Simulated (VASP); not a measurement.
# Mg (Amm2) in VASP: a series of runs

The runs below take Mg through single point, relaxation of cell and atoms, with PBE.

Program: VASP 6.6.1. These are calculated values, not measurements. Logs are shortened: lines on timing, memory, paths and dates and some standing lists are left out, and cuts for length are marked.

## 1. The cell of the first run

The structure is orthorhombic, space group Amm2 (No. 38). Conventional cell: a = 5.086 Å, b = 3.093 Å, c = 15.936 Å, α = 90.00°, β = 90.00°, γ = 90.00°. Within 4.0 Å of Mg (site symmetry mm2) lie 10 Mg at 3.04 to 3.13 Å. Mg (site symmetry mm2) has 8 Mg at 3.05 to 3.20 Å within 4.0 Å. Mg (site symmetry mm2) has 6 Mg at 3.04 to 3.09 Å within 4.0 Å. Mg (site symmetry mm2) has 14 Mg at 3.08 to 4.45 Å within 4.5 Å.

## 2. Single point, PBE (atoms taken out, then relaxed in part)

Input file INCAR:

```
SYSTEM = Mg
PREC = Accurate
ENCUT = 520
EDIFF = 1E-6
ISMEAR = 0
SIGMA = 0.1
LREAL = .FALSE.
LASPH = .TRUE.
NELM = 100
ALGO = Normal
ISIF = 2
LWAVE = .FALSE.
LCHARG = .FALSE.
GGA = PE
NBANDS = 12
```

Input file KPOINTS:

```
regular mesh
0
G
  4 6 6
  0 0 0
```

Input file POSCAR:

```
Mg
1.0
    5.0857039620      0.0000000000      0.0000000000
    0.0000000000      1.5463690587      7.9680239319
    0.0000000000     -1.5463690587      7.9680239319
Mg
4
Direct
    0.0000000000      0.9999742056      0.9999742056
    0.0000000000      0.6710137527      0.6710137527
    0.0000000000      0.3356496674      0.3356496674
    0.5000000000      0.5490622832      0.5490622832
```

Potentials or basis: VASP PAW PBE potentials, release 64 (Mg).

The run is started by

```console
> cat potpaw_PBE.64/Mg/POTCAR > POTCAR
> mpirun -np 1 vasp_std > vasp.out
```

OUTCAR:

```text
SYSTEM = Mg
   PREC = Accurate
   ENCUT = 520
   EDIFF = 1E-6
   ISMEAR = 0
   LREAL = .FALSE.
   LASPH = .TRUE.
   NELM = 100
   ISIF = 2
   GGA = PE

 ion  position               nearest neighbor table
   1  0.000  1.000  1.000-   3 3.04   3 3.04   4 3.08   4 3.08   4 3.08   4 3.08   2 3.13   2 3.13

   2  0.000  0.671  0.671-   3 3.05   3 3.05   1 3.13   1 3.13   4 3.20   4 3.20
   3  0.000  0.336  0.336-   1 3.04   1 3.04   2 3.05   2 3.05
   4  0.500  0.549  0.549-   1 3.08   1 3.08   1 3.08   1 3.08   2 3.20   2 3.20

  LATTYP: Found a base centered orthorhombic cell.
 ALAT       =     3.0927381174
 B/A-ratio  =     5.1527310942
 C/A-ratio  =     1.6444017466

  Lattice vectors:

 A1 = (   0.0000000000,   1.5463690587,  -7.9680239319)
 A2 = (   0.0000000000,   1.5463690587,   7.9680239319)
 A3 = (   5.0857039620,   0.0000000000,   0.0000000000)

Analysis of symmetry for initial positions (statically):
=====================================================================
 Subroutine PRICEL returns:
 Original cell was already a primitive cell.

 Routine SETGRP: Setting up the symmetry group for a
 base centered orthorhombic supercell.

 Subroutine GETGRP returns: Found  4 space group operations
 (whereof  4 operations were pure point group operations)
 out of a pool of  8 trial point group operations.

The static configuration has the point symmetry C_2v.

Analysis of symmetry for dynamics (positions and initial velocities):
=====================================================================
 Subroutine PRICEL returns:
 Original cell was already a primitive cell.

 Routine SETGRP: Setting up the symmetry group for a
 base centered orthorhombic supercell.

 Subroutine GETGRP returns: Found  4 space group operations
 (whereof  4 operations were pure point group operations)
 out of a pool of  8 trial point group operations.

The dynamic configuration has the point symmetry C_2v.

 Subroutine INISYM returns: Found  4 space group operations
 (whereof  4 operations are pure point group operations),
 and found     1 'primitive' translations

----------------------------------------------------------------------------------------

                                     Primitive cell

  volume of cell :     125.3271

  direct lattice vectors                    reciprocal lattice vectors
     5.085703962  0.000000000  0.000000000     0.196629613  0.000000000  0.000000000
     0.000000000  1.546369059  7.968023932     0.000000000  0.323338078  0.062750816
     0.000000000 -1.546369059  7.968023932     0.000000000 -0.323338078  0.062750816

  length of vectors
     5.085703962  8.116690375  8.116690375     0.196629613  0.329370882  0.329370882

  position of ions in fractional coordinates (direct lattice)
     0.000000000  0.999974206  0.999974206
     0.000000000  0.671013753  0.671013753
     0.000000000  0.335649667  0.335649667
     0.500000000  0.549062283  0.549062283

  ion indices of the primitive-cell ions
   primitive index   ion index
                 1           1
                 2           2
                 3           3
                 4           4

----------------------------------------------------------------------------------------

 KPOINTS: regular mesh

Automatic generation of k-mesh.
 Grid dimensions read from file:
 generate k-points for:    4    6    6

 Generating k-lattice:

  Cartesian coordinates                     Fractional coordinates (reciprocal lattice)
     0.049157403  0.000000000  0.000000000     0.250000000  0.000000000  0.000000000
     0.000000000  0.053889680  0.010458469     0.000000000  0.166666667  0.000000000
     0.000000000 -0.053889680  0.010458469     0.000000000  0.000000000  0.166666667

  Length of vectors
     0.049157403  0.054895147  0.054895147

  Shift w.r.t. Gamma in fractional coordinates (k-lattice)
     0.000000000  0.000000000  0.000000000

 Subroutine IBZKPT returns following result:
 ===========================================

 Found     39 irreducible k-points:

 Following reciprocal coordinates:
            Coordinates               Weight
  0.000000  0.000000  0.000000      1.000000
  0.250000  0.000000  0.000000      2.000000
  0.500000  0.000000  0.000000      1.000000
  0.000000  0.166667 -0.000000      4.000000
  0.250000  0.166667 -0.000000      8.000000
  0.500000  0.166667 -0.000000      4.000000
[... 16 lines left out ...]
  0.250000 -0.333333  0.166667      8.000000
  0.500000 -0.333333  0.166667      4.000000
 [... further k-points ...]
   k-points           NKPTS =     39   k-points in BZ     NKDIM =     39   number of bands    NBANDS=     12
   number of dos      NEDOS =    301   number of ions     NIONS =      4
   total plane-waves  NPLWV = 144000
   dimension x,y,z NGX =    40 NGY =   60 NGZ =   60
   dimension x,y,z NGXF=    80 NGYF=  120 NGZF=  120
   ions per type =               4
   NGX,Y,Z   is equivalent  to a cutoff of  13.08, 12.29, 12.29 a.u.
   NGXF,Y,Z  is equivalent  to a cutoff of  26.15, 24.58, 24.58 a.u.
 SYSTEM =  Mg
   PREC   = accura    normal or accurate (medium, high low for compatibility)
   ISTART =      0    job   : 0-new  1-cont  2-samecut
   ICHARG =      2    charge: 1-file 2-atom 10-const
   ISPIN  =      1    spin polarized calculation?
   LNONCOLLINEAR =      F non collinear calculations
   LSORBIT =      F    spin-orbit coupling
   LASPH  =      T    aspherical Exc in radial PAW
   ENCUT  =  520.0 eV  38.22 Ry    6.18 a.u.   9.46 15.09 15.09*2*pi/ulx,y,z
   NELM   =    100;   NELMIN=  2; NELMDL= -5     # of ELM steps
   EDIFF  = 0.1E-05   stopping-criterion for ELM
   LREAL  =      F    real-space projection
   EDIFFG = 0.1E-04   stopping-criterion for IOM
   NSW    =      0    number of steps for IOM
   IBRION =     -1    ionic relax: 0-MD 1-quasi-New 2-CG
   NFREE  =      0    steps in history (QN), initial steepest desc. (CG)
   ISIF   =      2    stress and relaxation
   ISYM   =      2    0-nonsym 1-usesym 2-fastsym
   POTIM  = 0.5000    time-step for ionic-motion
   TEBEG  =    0.0;   TEEND  =   0.0 temperature during run
   PSTRESS=    0.0 pullay stress
   NELECT =       8.0000    total number of electrons
   NUPDOWN=      -1.0000    fix difference up-down
   EMIN   =  10.00;   EMAX   =-10.00  energy-range for DOS
   EFERMI =   0.00;   METHOD = LEGACY
   ISMEAR =     0;   SIGMA  =   0.10  broadening in eV -4-tet -1-fermi 0-gaus
   EFERMI_NEDOS =   21; number of points for ismear=-14 and -15
   IALGO  =     38    algorithm
   IMIX   =      4    mixing-type and parameters
     AMIX     =   0.40;   BMIX     =  1.00
     AMIX_MAG =   1.60;   BMIX_MAG =  1.00
  volume/ion in A,a.u.               =      31.33       211.44
  Fermi-wavevector in a.u.,A,eV,Ry     =   0.654269  1.236390  5.824223  0.428068
  Thomas-Fermi vector in A             =   1.724774
   LORBIT       =      0    0 simple, 1 ext, 2 COOP (PROOUT), +10 PAW based schemes
   GGA     = PE    functional components
   LHFCALC =     F    Hartree Fock is set to
   AEXX    =    0.0000 exact exchange contribution
   IVDW    =     0    specifies the selected vdW correction
   LEPSILON=     F    determine dielectric tensor
   LRPA    =     F    only Hartree local field effects (RPA)
 non-spin polarized calculation
 Gauss-broadening in eV      SIGMA  =   0.10
  energy-cutoff  :      520.00
  volume of cell :      125.33
 maximum number of plane-waves:      3398
 NGX is ok and might be reduce to    40
   NGX = 19   NGY = 31   NGZ = 31

 number of electron       8.0000000 magnetization

 Free energy of the ion-electron system (eV)
  ---------------------------------------------------
  ext. energy  EPLUGINS =         0.00000000
  ---------------------------------------------------
  free energy    TOTEN  =        -4.78785670 eV

  energy without entropy =       -4.77670757  energy(sigma->0) =       -4.78228214

 E-fermi :   1.0789     XC(G=0):  -7.2918

 val. band max:        1.0497140792   @ k =   0.2500   0.1667   0.1667
 cond. band min:       1.1367596985   @ k =   0.0000   0.3333   0.3333
 fundamental gap:      0.0870456193
 Fermi energy:         1.0788759990

 k-point     1 :       0.0000    0.0000    0.0000
  band No.  band energies     occupation
      1      -5.0641      2.00000
      2      -2.5302      2.00000
      3      -2.2405      2.00000
      4       0.3934      2.00000
      5       1.3250      0.00050
      6       3.2832      0.00000
      7       3.3504      0.00000
      8       3.4287      0.00000
      9       4.5574      0.00000
     10       4.8693      0.00000
     11       5.5923      0.00000
     12       9.8052      0.00000

 k-point     2 :       0.2500    0.0000    0.0000
  band No.  band energies     occupation
      1      -4.7503      2.00000
      2      -2.4342      2.00000
      3      -1.9904      2.00000
      4      -1.4325      2.00000
      5       1.4369      0.00000
      6       1.8718      0.00000
      7       3.8312      0.00000
      8       4.5091      0.00000
      9       4.8149      0.00000
     10       6.9662      0.00000
     11       7.3203      0.00000
     12       8.1964      0.00000

 k-point     3 :       0.5000    0.0000    0.0000
  band No.  band energies     occupation
      1      -4.1800      2.00000
      2      -2.9837      2.00000
      3      -1.8811      2.00000
      4      -1.6195      2.00000
      5       0.4396      2.00000
      6       1.0080      1.68400
      7       4.7028      0.00000
      8       5.1378      0.00000
      9       7.0635      0.00000
     10       7.3474      0.00000
     11       7.5868      0.00000
     12       7.6200      0.00000
[... 286 lines left out ...]
 k-point    23 :       0.2500   -0.3333    0.1667
  band No.  band energies     occupation
      1      -0.9839      2.00000
      2      -0.6805      2.00000
      3       0.3236      2.00000
      4       1.1574      0.26702
      5       1.7879      0.00000
      6       2.2474      0.00000
      7       2.5107      0.00000
      8       3.7727      0.00000
      9       4.3126      0.00000
     10       5.0434      0.00000
     11       5.2829      0.00000
     12       5.8287      0.00000

 k-point    24 :       0.5000   -0.3333    0.1667
  band No.  band energies     occupation
      1      -0.4966      2.00000
      2      -0.0164      2.00000
      3       0.5602      2.00000
      4       0.6156      2.00000
      5       1.0461      1.35680
      6       1.8049      0.00000
      7       2.4775      0.00000
      8       3.3552      0.00000
      9       4.0738      0.00000
     10       4.1753      0.00000
     11       4.9848      0.00000
     12       5.7186      0.00000

 [... further k-points ...]
[... 5 lines left out ...]
  --------------------------------------------------------------------------------------
  -------------------------------------------------------------------------------------
  Total       -0.0178867     -0.0317595     -0.1550025      0.0000000      0.0000000      0.0000000
  in kB       -0.2286629     -0.4060122     -1.9815468      0.0000000      0.0000000      0.0000000
  external PRESSURE =      -0.8720740 kB  Pullay stress =       0.0000000 kB

 VOLUME and BASIS-vectors are now :
 -----------------------------------------------------------------------------
  energy-cutoff  :      520.00
  volume of cell :      125.33
      direct lattice vectors                 reciprocal lattice vectors
     5.085703962  0.000000000  0.000000000     0.196629613  0.000000000  0.000000000
     0.000000000  1.546369059  7.968023932     0.000000000  0.323338078  0.062750816
     0.000000000 -1.546369059  7.968023932     0.000000000 -0.323338078  0.062750816

 POSITION                                       TOTAL-FORCE (eV/Angst)
 -----------------------------------------------------------------------------------
      0.00000      0.00000     15.93564         0.000000      0.000000      0.007480
      0.00000      0.00000     10.69331         0.000000      0.000000     -0.005623
      0.00000      0.00000      5.34893         0.000000      0.000000     -0.000081
      2.54285      0.00000      8.74988         0.000000      0.000000     -0.001777
 -----------------------------------------------------------------------------------
    total drift:                               -0.000000      0.000000     -0.000007

  FREE ENERGIE OF THE ION-ELECTRON SYSTEM (eV)
  ---------------------------------------------------
  free  energy   TOTEN  =        -4.7878567039 eV

  energy  without entropy=       -4.7767075665  energy(sigma->0) =       -4.78228214
```

It took 40 s on 1 thread of Intel Xeon 6975P-C (Granite Rapids), shared host; peak memory 0.37 GiB.

Results:

| Item | Value |
| --- | --- |
| Free energy | -4.7879 eV |
| Pressure | -0.1 GPa |
| Largest force | 0.007 eV/Å |
| Band gap on the k mesh | zero (bands 4 and 5 overlap by 1.84 eV) |

Forces on the atoms (eV/Å):
```
Mg   0.000  0.000  0.007
Mg   0.000  0.000 -0.006
Mg   0.000  0.000  0.000
Mg   0.000  0.000 -0.002
```

Caveat: the cell differs from its parent crystal (atoms taken out, then relaxed in part).

## 3. Relaxation of cell and atoms, PBE (atoms taken out)

Input file INCAR:

```
ALGO = Normal ; EDIFF = 1E-7
EDIFFG = -0.0325 ; ENCUT = 600
GGA = PE ; IBRION = 2
ISIF = 3 ; ISMEAR = 0
LASPH = T ; LCHARG = F
LREAL = F ; LWAVE = F
NELM = 100 ; NSW = 90
PREC = Accurate ; SIGMA = 0.1
```

Input file KPOINTS:

```
k-points
0
Gamma
  4 6 6
```

Input file POSCAR:

```
Mg
1.0
    5.0269782937      0.0000000000      0.0000000000
    0.0000000000      1.5842458150      8.2026677572
    0.0000000000     -1.5842458150      8.2026677572
Mg
4
Direct
    0.0000000000      0.9976076823      0.9976076823
    0.0000000000      0.6693538237      0.6693538237
    0.0000000000      0.3330516256      0.3330516256
    0.5000000000      0.5556867772      0.5556867772
```

Potentials or basis: VASP PAW PBE potentials, release 64 (Mg).

The run is started by

```console
> cat potpaw_PBE.64/Mg/POTCAR > POTCAR
> mpirun -np 1 vasp_std > vasp.out
```

OUTCAR:

```text
EDIFF = 1E-7
   EDIFFG = -0.0325
   ENCUT = 600
   GGA = PE
   IBRION = 2
   ISIF = 3
   ISMEAR = 0
   LASPH = T
   LREAL = F
   NELM = 100
   NSW = 90
   PREC = Accurate

 ion  position               nearest neighbor table
   1  0.000  0.998  0.998-   4 3.12   4 3.12   4 3.12   4 3.12   3 3.13   3 3.13   2 3.23   2 3.23

   2  0.000  0.669  0.669-   3 3.12   3 3.12   4 3.13   4 3.13   1 3.23   1 3.23
   3  0.000  0.333  0.333-   2 3.12   2 3.12   1 3.13   1 3.13
   4  0.500  0.556  0.556-   1 3.12   1 3.12   1 3.12   1 3.12   2 3.13   2 3.13

  LATTYP: Found a base centered orthorhombic cell.
 ALAT       =     3.1684916300
 B/A-ratio  =     5.1776483672
 C/A-ratio  =     1.5865524927

  Lattice vectors:

 A1 = (   0.0000000000,   1.5842458150,  -8.2026677572)
 A2 = (   0.0000000000,   1.5842458150,   8.2026677572)
 A3 = (   5.0269782937,   0.0000000000,   0.0000000000)

Analysis of symmetry for initial positions (statically):
=====================================================================
 Subroutine PRICEL returns:
 Original cell was already a primitive cell.

 Routine SETGRP: Setting up the symmetry group for a
 base centered orthorhombic supercell.

 Subroutine GETGRP returns: Found  4 space group operations
 (whereof  4 operations were pure point group operations)
 out of a pool of  8 trial point group operations.

[... 281 lines left out ...]
--------------------------------------- Ionic step       11  -------------------------------------------

 number of electron       8.0000000 magnetization

------------------------ aborting loop because EDIFF is reached ----------------------------------------
[... 71 lines left out ...]
--------------------------------------- Ionic step       13  -------------------------------------------

 number of electron       8.0000000 magnetization

 Free energy of the ion-electron system (eV)
  ---------------------------------------------------
  ext. energy  EPLUGINS =         0.00000000
  ---------------------------------------------------
  free energy    TOTEN  =        -4.78808051 eV

  energy without entropy =       -4.77776522  energy(sigma->0) =       -4.78292287

 E-fermi :   1.1004     XC(G=0):  -7.3074

 val. band max:        1.0697765374   @ k =   0.0000  -0.3333   0.1667
 cond. band min:       1.1698682710   @ k =   0.0000   0.3333   0.3333
 fundamental gap:      0.1000917337
 Fermi energy:         1.1003861825

 k-point     1 :       0.0000    0.0000    0.0000
  band No.  band energies     occupation
      1      -5.0651      2.00000
      2      -2.5032      2.00000
      3      -2.2151      2.00000
      4       0.3918      2.00000
      5       1.3280      0.00129
      6       3.3296      0.00000
      7       3.3785      0.00000
      8       3.4477      0.00000
[... 243 lines left out ...]
 k-point    24 :       0.5000   -0.3333    0.1667
  band No.  band energies     occupation
      1      -0.4996      2.00000
      2      -0.0192      2.00000
      3       0.5696      2.00000
      4       0.6294      2.00000
      5       1.0538      1.49023
      6       1.8263      0.00000
      7       2.5060      0.00000
      8       3.3716      0.00000

 [... further k-points ...]
[... 5 lines left out ...]
  --------------------------------------------------------------------------------------
  -------------------------------------------------------------------------------------
  Total       -0.0156281      0.0285225      0.1193024      0.0000000      0.0000000      0.0000000
  in kB       -0.2009427      0.3667357      1.5339620      0.0000000      0.0000000      0.0000000
  external PRESSURE =       0.5665850 kB  Pullay stress =       0.0000000 kB
[... 19 lines left out ...]
  FREE ENERGIE OF THE ION-ELECTRON SYSTEM (eV)
  ---------------------------------------------------
  free  energy   TOTEN  =        -4.7880805142 eV

  energy  without entropy=       -4.7777652244  energy(sigma->0) =       -4.78292287

 reached required accuracy - stopping structural energy minimisation
```

OSZICAR:

```text
N       E                     dE             d eps       ncg     rms          rms(c)
DAV:   1     0.668049276805E+01    0.66805E+01   -0.25904E+03   624   0.755E+02
DAV:   2    -0.458225440858E+01   -0.11263E+02   -0.11044E+02   824   0.514E+01
DAV:   3    -0.482031224090E+01   -0.23806E+00   -0.22574E+00   888   0.864E+00
[... 103 lines left out ...]
DAV:   2    -0.478808177701E+01    0.12187E-03   -0.19790E-03   784   0.267E-01    0.212E-02
DAV:   3    -0.478807590061E+01    0.58764E-05   -0.15602E-04   816   0.638E-02    0.979E-03
DAV:   4    -0.478807997946E+01   -0.40788E-05   -0.17302E-05   680   0.270E-02    0.329E-03
DAV:   5    -0.478808054891E+01   -0.56945E-06   -0.10963E-06   816   0.686E-03    0.746E-04
DAV:   6    -0.478808051423E+01    0.34681E-07   -0.17940E-07   440   0.236E-03
  13 F= -.47880805E+01 E0= -.47829229E+01  d E =-.127692E-02
```

Run time: 4.5 min. Hardware: 1 thread of Intel Xeon 6975P-C (Granite Rapids), shared host; peak memory 0.49 GiB.

Results:

```
Free energy                           : -4.7881 eV
Relaxed volume                        : 31.15 Å³/atom
Relaxed cell                          : a = 5.087 Å, b = 8.072 Å, c = 8.072 Å, α = 22.08°, β = 90.00°, γ = 90.00°
Space group after relaxing (to 0.1 Å) : Amm2 (No. 38)
Energy gained by relaxing             : 10.4 meV/atom
Ionic steps                           : 13
Pressure after relaxing               : 0.1 GPa
Largest force after relaxing          : 0.017 eV/Å
Band gap on the k mesh                : zero (bands 4 and 5 overlap by 1.81 eV)
```

Forces on the atoms (eV/Å):
```
Mg   0.000  0.000 -0.005
Mg   0.000  0.000  0.017
Mg   0.000  0.000  0.002
Mg   0.000  0.000 -0.013
```

Stress tensor (GPa, compression positive):
```
-0.02  0.00  0.00
 0.00  0.04  0.00
 0.00  0.00  0.15
```

The path:
```tsv
step	energy change (eV)	largest force (eV/Å)	pressure (GPa)	volume (Å³)
1	0.0000	0.0779	-1.04	130.65
2	-0.0267	0.0646	-0.42	126.67
3	-0.0341	0.0604	0.14	123.56
4	-0.0341	0.0602	0.17	123.42
5	-0.0366	0.0586	0.14	123.76
6	-0.0378	0.0573	0.11	124.18
7	-0.0385	0.0547	0.00	124.79
8	-0.0387	0.0523	-0.10	125.37
9	-0.0393	0.0478	-0.08	125.26
10	-0.0403	0.0512	-0.02	124.96
11	-0.0404	0.0674	0.01	124.83
12	-0.0412	0.0486	0.02	124.75
13	-0.0417	0.0168	0.06	124.61
```

Final structure:
```
CELL_PARAMETERS angstrom
5.08701 0.00000 0.00000
0.00000 1.54599 7.92218
0.00000 -1.54599 7.92218
ATOMIC_POSITIONS crystal
Mg 0.00000 0.99999 0.99999
Mg 0.00000 0.67061 0.67061
Mg 0.00000 0.33544 0.33544
Mg 0.50000 0.54965 0.54965
```

Caveat: the cell differs from its parent crystal (atoms taken out).

The gap in the log of VASP goes by the Fermi energy; the results here count the filled bands.